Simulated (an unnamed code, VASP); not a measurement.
# C: VASP beside the unnamed code

```
C
1.0
     1.22751    0.70870    6.91417
    -1.22751    0.70870    6.91417
     0.00000   -1.41740    6.91417
C
4
Direct
  0.91911 0.91911 0.91911
  0.25245 0.25245 0.25245
  0.74755 0.74755 0.74755
  0.08089 0.08089 0.08089
```

Alike in both runs: task single point; functional r2SCAN; k mesh 12 × 12 × 12; occupations fermi-dirac, width 0.02 eV; no spin polarisation.

|  | VASP | unnamed code |
| --- | --- | --- |
| version | VASP 6.6.1 | unnamed code |
| potentials or method | VASP PAW PBE potentials, release 64 (C) | plane waves, PAW |
| plane-wave cutoff (eV) | 880 | 500 |
| valence electrons in the cell | 16 | 16 |

The unnamed code gave:

| Quantity | Value |
| --- | --- |
| pressure (GPa) | 0.6 |
| traceless stress, the component that is largest in VASP (GPa) | 0.60 |
| rms of the force components (eV/Å) | 0.006 |

Question: Estimate VASP's values.

Answer: Pressure (GPa): 1.0; traceless stress, the component that is largest in VASP (GPa): 0.13; rms of the force components (eV/Å): 0.006.

VASP's potentials were made for PBE, not for r2SCAN. Atom by atom the forces differ by 0.000 eV/Å (rms over components). With one functional, cell and mesh, what is left measures potentials, basis and numerics.

How long it took:

|  | VASP | unnamed code |
| --- | --- | --- |
| wall time | not given | 9.1 s |
| run on | 8 cores (one MPI rank each) | 2 threads |
| processor | AMD EPYC 7R43 (Zen 3) | Arm Neoverse V1 |
| launch command | `mpirun -np 8 vasp_std > vasp.out` | `dft run input.yaml --threads 2 --pin off --max-ram 2764MiB --backend cpu --events-out ev --progress --plain --runs-dir out` |

Each time is that of a single run on a shared host, so it is rough. A time includes anything else that the run computed. The unnamed code was a development build. These times show the scale of the cost.
